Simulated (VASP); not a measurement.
# WSe2 in VASP: notebook, part 2 of 2

VASP 6.6.1. The steps go on from the part before.

### Step 3. Single point, PBE (strain -3.0%)

Input file INCAR:

```
ALGO = Normal
DIPOL = 0.5 0.5 0.288
EDIFF = 1E-6
ENCUT = 520
GGA = PE
IDIPOL = 3
ISIF = 2
ISMEAR = -1
LASPH = True
LCHARG = False
LDIPOL = True
LREAL = False
LWAVE = False
NBANDS = 20
NELM = 80
PREC = Accurate
SIGMA = 0.02
```

Input file KPOINTS:

```
k-points
0
Gamma
  12 12 1
```

Input file POSCAR:

```
WSe2
1.0
    3.2149895971      0.0000000000      0.0000000000
   -1.6074947985      2.7842626640      0.0000000000
    0.0000000000      0.0000000000     31.2377754424
W Se
1 2
Direct
    0.3333333333      0.6666666667      0.2881127056
    0.6666666667      0.3333333333      0.3424561107
    0.6666666667      0.3333333333      0.2337693005
```

Potentials or basis: VASP PAW PBE potentials, release 64 (W_sv, Se).

On the command line:

```bash
cat potpaw_PBE.64/W_sv/POTCAR potpaw_PBE.64/Se/POTCAR > POTCAR
mpirun -np 1 vasp_std > vasp.out
```

OUTCAR:

```text
EDIFF = 1E-6
   ENCUT = 520
   GGA = PE
   ISIF = 2
   ISMEAR = -1
   LASPH = True
   LREAL = False
   NELM = 80
   PREC = Accurate

 ion  position               nearest neighbor table
   1  0.333  0.667  0.288-   2 2.52   3 2.52   2 2.52   3 2.52   2 2.52   3 2.52
   2  0.667  0.333  0.342-   1 2.52   1 2.52   1 2.52
   3  0.667  0.333  0.234-   1 2.52   1 2.52   1 2.52

  LATTYP: Found a hexagonal cell.
 ALAT       =     3.2149895971
 C/A-ratio  =     9.7162912970

  Lattice vectors:

 A1 = (   3.2149895971,   0.0000000000,   0.0000000000)
 A2 = (  -1.6074947985,   2.7842626640,   0.0000000000)
 A3 = (   0.0000000000,   0.0000000000,  31.2377754424)

Analysis of symmetry for initial positions (statically):
=====================================================================
 Subroutine PRICEL returns:
 Original cell was already a primitive cell.

 Routine SETGRP: Setting up the symmetry group for a
 hexagonal supercell.

 Subroutine GETGRP returns: Found 12 space group operations
 (whereof  6 operations were pure point group operations)
 out of a pool of 24 trial point group operations.

The static configuration has the point symmetry C_3v.
 The point group associated with its full space group is D_3h.

Analysis of symmetry for dynamics (positions and initial velocities):
=====================================================================
 Subroutine PRICEL returns:
 Original cell was already a primitive cell.

 Routine SETGRP: Setting up the symmetry group for a
 hexagonal supercell.

 Subroutine GETGRP returns: Found 12 space group operations
 (whereof  6 operations were pure point group operations)
 out of a pool of 24 trial point group operations.

The dynamic configuration has the point symmetry C_3v.
 The point group associated with its full space group is D_3h.

 Subroutine INISYM returns: Found 12 space group operations
 (whereof  6 operations are pure point group operations),
 and found     1 'primitive' translations

----------------------------------------------------------------------------------------

                                     Primitive cell

  volume of cell :     279.6211

  direct lattice vectors                    reciprocal lattice vectors
     3.214989597  0.000000000  0.000000000     0.311042997  0.179580758  0.000000000
    -1.607494799  2.784262664  0.000000000     0.000000000  0.359161516  0.000000000
     0.000000000  0.000000000 31.237775442     0.000000000  0.000000000  0.032012523

  length of vectors
     3.214989597  3.214989597 31.237775442     0.359161516  0.359161516  0.032012523

  position of ions in fractional coordinates (direct lattice)
     0.333333333  0.666666667  0.288112706
     0.666666667  0.333333333  0.342456111
     0.666666667  0.333333333  0.233769301

  ion indices of the primitive-cell ions
   primitive index   ion index
                 1           1
                 2           2
                 3           3

----------------------------------------------------------------------------------------

 KPOINTS: k-points

Automatic generation of k-mesh.
[... 23 lines left out ...]
  0.000000  0.000000  0.000000      1.000000
  0.083333  0.000000  0.000000      6.000000
  0.166667  0.000000  0.000000      6.000000
  0.250000  0.000000  0.000000      6.000000
  0.333333  0.000000  0.000000      6.000000
  0.416667  0.000000  0.000000      6.000000
[... 11 lines left out ...]
  0.333333  0.250000  0.000000     12.000000
  0.333333  0.333333  0.000000      2.000000
   k-points           NKPTS =     19   k-points in BZ     NKDIM =     19   number of bands    NBANDS=     20
   number of dos      NEDOS =    301   number of ions     NIONS =      3
   total plane-waves  NPLWV = 138240
   dimension x,y,z NGX =    24 NGY =   24 NGZ =  240
   dimension x,y,z NGXF=    48 NGYF=   48 NGZF=  480
   ions per type =               1   2
   NGX,Y,Z   is equivalent  to a cutoff of  12.41, 12.41, 12.77 a.u.
   NGXF,Y,Z  is equivalent  to a cutoff of  24.82, 24.82, 25.55 a.u.
 SYSTEM =  unknown system
   PREC   = accura    normal or accurate (medium, high low for compatibility)
   ISTART =      0    job   : 0-new  1-cont  2-samecut
   ICHARG =      2    charge: 1-file 2-atom 10-const
   ISPIN  =      1    spin polarized calculation?
   LNONCOLLINEAR =      F non collinear calculations
   LSORBIT =      F    spin-orbit coupling
   LASPH  =      T    aspherical Exc in radial PAW
   ENCUT  =  520.0 eV  38.22 Ry    6.18 a.u.   5.98  5.98 58.08*2*pi/ulx,y,z
   NELM   =     80;   NELMIN=  2; NELMDL= -5     # of ELM steps
   EDIFF  = 0.1E-05   stopping-criterion for ELM
   LREAL  =      F    real-space projection
   EDIFFG = 0.1E-04   stopping-criterion for IOM
   NSW    =      0    number of steps for IOM
   IBRION =     -1    ionic relax: 0-MD 1-quasi-New 2-CG
   NFREE  =      0    steps in history (QN), initial steepest desc. (CG)
   ISIF   =      2    stress and relaxation
   ISYM   =      2    0-nonsym 1-usesym 2-fastsym
   POTIM  = 0.5000    time-step for ionic-motion
   TEBEG  =    0.0;   TEEND  =   0.0 temperature during run
   PSTRESS=    0.0 pullay stress
   NELECT =      26.0000    total number of electrons
   NUPDOWN=      -1.0000    fix difference up-down
   EMIN   =  10.00;   EMAX   =-10.00  energy-range for DOS
   EFERMI =   0.00;   METHOD = LEGACY
   ISMEAR =    -1;   SIGMA  =   0.02  broadening in eV -4-tet -1-fermi 0-gaus
   EFERMI_NEDOS =   21; number of points for ismear=-14 and -15
   IALGO  =     38    algorithm
   IMIX   =      4    mixing-type and parameters
     AMIX     =   0.40;   BMIX     =  1.00
     AMIX_MAG =   1.60;   BMIX_MAG =  1.00
  volume/ion in A,a.u.               =      93.21       628.99
  Fermi-wavevector in a.u.,A,eV,Ry     =   0.741668  1.401549  7.484169  0.550071
  Thomas-Fermi vector in A             =   1.836363
   LORBIT       =      0    0 simple, 1 ext, 2 COOP (PROOUT), +10 PAW based schemes
   GGA     = PE    functional components
   LHFCALC =     F    Hartree Fock is set to
   AEXX    =    0.0000 exact exchange contribution
   IVDW    =     0    specifies the selected vdW correction
   LEPSILON=     F    determine dielectric tensor
   LRPA    =     F    only Hartree local field effects (RPA)
 non-spin polarized calculation
  energy-cutoff  :      520.00
  volume of cell :      279.62
 maximum number of plane-waves:      7602
 NGX is ok and might be reduce to    24
   NGX = 11   NGY = 11   NGZ =117

 dipolmoment           0.000000      0.000000     -0.000007 electrons x Angstroem

 number of electron      26.0000003 magnetization

 dipolmoment           0.000000      0.000000      0.000003 electrons x Angstroem

 Free energy of the ion-electron system (eV)
  ---------------------------------------------------
  ext. energy  EPLUGINS =         0.00000000
  ---------------------------------------------------
  free energy    TOTEN  =       -21.51879849 eV

  energy without entropy =      -21.51879849  energy(sigma->0) =      -21.51879849

 E-fermi :  -2.1853     XC(G=0):  -2.6690

 val. band max:       -2.6170522638   @ k =   0.3333   0.3333   0.0000
 cond. band min:      -1.0329379341   @ k =   0.1667   0.1667   0.0000
 fundamental gap:      1.5841143296
 Fermi energy:        -2.1853212618

 k-point     1 :       0.0000    0.0000    0.0000
  band No.  band energies     occupation
      1     -76.5554      2.00000
      2     -40.8578      2.00000
      3     -40.6522      2.00000
      4     -40.6522      2.00000
      5     -17.6770      2.00000
      6     -16.4176      2.00000
[... 426 lines left out ...]
     19       4.0994      0.00000
     20       6.0665      0.00000

------------------------ aborting loop because EDIFF is reached ----------------------------------------

 vacuum level on the upper side and lower side of the slab       (xc-potential included)        -0.007        -0.007

  FORCE on cell =-STRESS in cart. coord.  units (eV):
  Direction    XX          YY          ZZ          XY          YZ          ZX
  --------------------------------------------------------------------------------------
  -------------------------------------------------------------------------------------
  Total        3.4806032      3.4806032      1.4321141      0.0000000      0.0000000      0.0000000
  in kB       19.9432172     19.9432172      8.2057507      0.0000000      0.0000000      0.0000000
  external PRESSURE =      16.0307283 kB  Pullay stress =       0.0000000 kB

 VOLUME and BASIS-vectors are now :
 -----------------------------------------------------------------------------
  energy-cutoff  :      520.00
  volume of cell :      279.62
      direct lattice vectors                 reciprocal lattice vectors
     3.214989597  0.000000000  0.000000000     0.311042997  0.179580758  0.000000000
    -1.607494799  2.784262664  0.000000000     0.000000000  0.359161516  0.000000000
     0.000000000  0.000000000 31.237775442     0.000000000  0.000000000  0.032012523

 POSITION                                       TOTAL-FORCE (eV/Angst)
 -----------------------------------------------------------------------------------
     -0.00000      1.85618      9.00000         0.000000      0.000000     -0.000000
      1.60749      0.92809     10.69757        -0.000000      0.000000      0.425414
      1.60749      0.92809      7.30243        -0.000000      0.000000     -0.425414
 -----------------------------------------------------------------------------------
    total drift:                                0.000000     -0.000000      0.000065

  FREE ENERGIE OF THE ION-ELECTRON SYSTEM (eV)
  ---------------------------------------------------
  free  energy   TOTEN  =       -21.5187984920 eV

  energy  without entropy=      -21.5187984920  energy(sigma->0) =      -21.51879849

 vacuum level on the upper side and lower side of the slab         2.376         2.376
```

OSZICAR:

```text
N       E                     dE             d eps       ncg     rms          rms(c)
DAV:   1     0.181821389031E+03    0.18182E+03   -0.12595E+04   912   0.975E+02
DAV:   2    -0.491454783306E+01   -0.18674E+03   -0.18078E+03  1036   0.213E+02
DAV:   3    -0.221715483718E+02   -0.17257E+02   -0.17183E+02  1048   0.657E+01
[... 13 lines left out ...]
DAV:  17    -0.215187712792E+02   -0.29924E-04   -0.76004E-07   804   0.371E-03    0.200E-03
DAV:  18    -0.215187869598E+02   -0.15681E-04   -0.77286E-07   788   0.272E-03    0.884E-04
DAV:  19    -0.215187937337E+02   -0.67739E-05   -0.21345E-07   764   0.153E-03    0.106E-03
DAV:  20    -0.215187976053E+02   -0.38716E-05   -0.11123E-07   648   0.911E-04    0.576E-04
DAV:  21    -0.215187984920E+02   -0.88671E-06   -0.11671E-08   616   0.347E-04
   1 F= -.21518798E+02 E0= -.21518798E+02  d E =-.529335E-11
```

stdout:

```text
POSCAR found type information on POSCAR W Se
 POSCAR found :  2 types and       3 ions
 scaLAPACK will be used
 LDA part: xc-table for (Slater+PW92), standard interpolation
 POSCAR, INCAR and KPOINTS ok, starting setup
 FFT: planning ... GRIDC
 FFT: planning ... GRID_SOFT
 FFT: planning ... GRID
 WAVECAR not read
 entering main loop
```

Wall time 2.9 min (1 thread of Intel Xeon Platinum 8259CL at 2.50GHz (Skylake/Cascade Lake), shared host); peak memory 0.42 GiB.

What came out:

```yaml
Free_energy: -21.5188 eV
Largest_force: 0.425 eV/Å
Band_gap_on_the_k_mesh: 1.58 eV, indirect (least direct gap 1.95 eV)
```

Forces in eV/Å, atoms in the order of the input:
```
W    0.000  0.000  0.000
Se   0.000  0.000  0.425
Se   0.000  0.000 -0.425
```

Caveat: the cell differs from its parent crystal (strain -3.0%); spin-orbit coupling is left out, which moves the levels of the heavy elements.

### Step 4. Single point, PBE (strain -2.0%)

Input file INCAR:

```
SYSTEM = WSe2
PREC = Accurate ; ENCUT = 520
EDIFF = 1E-7 ; ISMEAR = -1
SIGMA = 0.02 ; LREAL = .False.
LASPH = .True. ; NELM = 60
ALGO = Normal ; ISIF = 2
LWAVE = .False. ; LCHARG = .True.
LDIPOL = .True. ; IDIPOL = 3
DIPOL = 0.5 0.5 0.288 ; GGA = PE
LELF = .True. ; LVHAR = .True.
LVACPOTAV = .True. ; NBANDS = 20
```

Input file KPOINTS:

```
Automatic mesh
0
Gamma
  12 12 1
  0 0 0
```

Input file POSCAR:

```
WSe2
1.0
    3.2481338197      0.0000000000      0.0000000000
   -1.6240669099      2.8129664028      0.0000000000
    0.0000000000      0.0000000000     31.2377754424
W Se
1 2
Direct
    0.3333333333      0.6666666667      0.2881127056
    0.6666666667      0.3333333333      0.3420605389
    0.6666666667      0.3333333333      0.2341648723
```

Potentials or basis: VASP PAW PBE potentials, release 64 (W_sv, Se).

On the command line:

```bash
cat potpaw_PBE.64/W_sv/POTCAR potpaw_PBE.64/Se/POTCAR > POTCAR
mpirun -np 1 vasp_std > vasp.out
```

OUTCAR:

```text
SYSTEM = WSe2
   PREC = Accurate
   ENCUT = 520
   EDIFF = 1E-7
   ISMEAR = -1
   LREAL = .False.
   LASPH = .True.
   NELM = 60
   ISIF = 2
   GGA = PE

 ion  position               nearest neighbor table
   1  0.333  0.667  0.288-   2 2.52   3 2.52   2 2.52   3 2.52   2 2.52   3 2.52
   2  0.667  0.333  0.342-   1 2.52   1 2.52   1 2.52
   3  0.667  0.333  0.234-   1 2.52   1 2.52   1 2.52

  LATTYP: Found a hexagonal cell.
 ALAT       =     3.2481338197
 C/A-ratio  =     9.6171454676

  Lattice vectors:

 A1 = (   3.2481338197,   0.0000000000,   0.0000000000)
 A2 = (  -1.6240669099,   2.8129664028,   0.0000000000)
 A3 = (   0.0000000000,   0.0000000000,  31.2377754424)

Analysis of symmetry for initial positions (statically):
=====================================================================
 Subroutine PRICEL returns:
 Original cell was already a primitive cell.

 Routine SETGRP: Setting up the symmetry group for a
 hexagonal supercell.

 Subroutine GETGRP returns: Found 12 space group operations
 (whereof  6 operations were pure point group operations)
[... 166 lines left out ...]

 val. band max:       -2.6940207443   @ k =   0.3333   0.3333   0.0000
 cond. band min:      -1.0534406953   @ k =   0.1667   0.1667   0.0000
 fundamental gap:      1.6405800489
 Fermi energy:        -2.2722011795

 k-point     1 :       0.0000    0.0000    0.0000
  band No.  band energies     occupation
      1     -76.6729      2.00000
      2     -40.9500      2.00000
      3     -40.7815      2.00000
      4     -40.7815      2.00000
      5     -17.6524      2.00000
      6     -16.3804      2.00000
[... 426 lines left out ...]
     19       3.9093      0.00000
     20       5.9831      0.00000

------------------------ aborting loop because EDIFF is reached ----------------------------------------

 vacuum level on the upper side and lower side of the slab       (xc-potential included)        -0.095        -0.091

  FORCE on cell =-STRESS in cart. coord.  units (eV):
  Direction    XX          YY          ZZ          XY          YZ          ZX
  --------------------------------------------------------------------------------------
  -------------------------------------------------------------------------------------
  Total        2.4968687      2.4968687      1.3692101     -0.0000000      0.0000000      0.0000000
  in kB       14.0161177     14.0161177      7.6860306     -0.0000000      0.0000000      0.0000000
  external PRESSURE =      11.9060887 kB  Pullay stress =       0.0000000 kB

 VOLUME and BASIS-vectors are now :
 -----------------------------------------------------------------------------
  energy-cutoff  :      520.00
  volume of cell :      285.42
      direct lattice vectors                 reciprocal lattice vectors
     3.248133820  0.000000000  0.000000000     0.307869089  0.177748301  0.000000000
    -1.624066910  2.812966403  0.000000000     0.000000000  0.355496603  0.000000000
     0.000000000  0.000000000 31.237775442     0.000000000  0.000000000  0.032012523

 POSITION                                       TOTAL-FORCE (eV/Angst)
 -----------------------------------------------------------------------------------
     -0.00000      1.87531      9.00000         0.000000     -0.000000      0.000000
      1.62407      0.93766     10.68521        -0.000000      0.000000      0.409720
      1.62407      0.93766      7.31479        -0.000000      0.000000     -0.409720
 -----------------------------------------------------------------------------------
    total drift:                                0.000000     -0.000000      0.000072

  FREE ENERGIE OF THE ION-ELECTRON SYSTEM (eV)
  ---------------------------------------------------
  free  energy   TOTEN  =       -21.5699941592 eV

  energy  without entropy=      -21.5699941592  energy(sigma->0) =      -21.56999416

 vacuum level on the upper side and lower side of the slab         2.343         2.343
```

Wall time 3.9 min (1 thread of Intel Xeon Platinum 8259CL at 2.50GHz (Skylake/Cascade Lake), shared host); peak memory 0.42 GiB.

What came out:

- Free energy: -21.5700 eV
- Largest force: 0.410 eV/Å
- Band gap on the k mesh: 1.64 eV, indirect (least direct gap 1.80 eV)
- Ionisation potential of the upper face: 5.04 eV

Forces in eV/Å, atoms in the order of the input:
```
W    0.000  0.000  0.000
Se   0.000  0.000  0.410
Se   0.000  0.000 -0.410
```

Caveat: the cell differs from its parent crystal (strain -2.0%); spin-orbit coupling is left out, which moves the levels of the heavy elements.

### Step 5. Overview

```csv
cell,gap on the mesh (eV),largest force (eV/Å)
"a = 3.182, b = 3.182, c = 31.238 Å, angles 90.0, 90.0, 120.0°, 3 atoms",1.53,0.44
"a = 3.215, b = 3.215, c = 31.238 Å, angles 90.0, 90.0, 120.0°, 3 atoms",1.58,0.43
"a = 3.248, b = 3.248, c = 31.238 Å, angles 90.0, 90.0, 120.0°, 3 atoms",1.64,0.41
```

Alike in all rows: task single point; level PBE; potentials or basis VASP PAW PBE potentials, release 64 (W_sv, Se); no spin polarisation; k mesh 12 × 12 × 1; cutoff (eV) 520; smearing fermi-dirac 0.02 eV.

Caveats: spin-orbit coupling is left out, which moves the levels of the heavy elements.

Total energies depend on the potentials used, so only differences within one code and one set of settings carry meaning.
